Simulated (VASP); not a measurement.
Here is a VASP 6.6.1 calculation.

Contents of POSCAR:

```
Mo
1.0
    2.8170132392      0.0000000000      0.0000000000
   -1.4085066196      2.4396050279      0.0000000000
    0.0000000000      0.0000000000      4.5987271482
Mo
2
Direct
    0.3333333333      0.6666666667      0.2500000000
    0.6666666667      0.3333333333      0.7500000000
```

INCAR.step1

```
PREC = Accurate ; ENCUT = 550
ISMEAR = 0 ; SIGMA = 0.1
LREAL = False ; LASPH = True
NELM = 120 ; NBANDS = 21
GGA = PE ; ALGO = Normal
EDIFF = 1E-5 ; LWAVE = True
LCHARG = False ; GGA_COMPAT = False
```

Contents of INCAR.step2:

```
PREC = Accurate ; ENCUT = 550
EDIFF = 1E-6 ; ISMEAR = 0
SIGMA = 0.1 ; LREAL = False
LASPH = True ; NELM = 120
ALGO = Normal ; ISIF = 2
LWAVE = False ; LCHARG = False
METAGGA = R2SCAN ; LMIXTAU = True
NBANDS = 21 ; ISTART = 1
GGA_COMPAT = False
```

KPOINTS

```
Automatic mesh
0
Gamma
  6 6 4
```

Potentials or basis: VASP PAW PBE potentials, release 64 (Mo_sv).

The run is started by

```console
$ cat potpaw_PBE.64/Mo_sv/POTCAR > POTCAR
$ cp INCAR.step1 INCAR
$ mpirun -np 1 vasp_std > vasp.out
$ cp INCAR.step2 INCAR
$ mpirun -np 1 vasp_std > vasp.out
```

Problem. Estimate the band gap on the k mesh.

Solution. Zero (bands 14 and 15 overlap by 1.93 eV).

Problem. What does it give for the pressure?

Solution. 0.9 GPa.

Stress tensor (GPa, compression positive):
```
0.90 0.00 0.00
0.00 0.90 0.00
0.00 0.00 0.97
```

Caveat: the k points lie up to 0.43 Å⁻¹ apart, too coarse for converged energies and pressures of a metal; the PAW data sets were made with another functional, which shifts forces and pressure a little.

The r2SCAN single point behind this (2 atoms in its input) needed 33 s on one MPI rank of Intel Xeon 6975P-C (Granite Rapids). The host was shared with other jobs, which can slow a run.
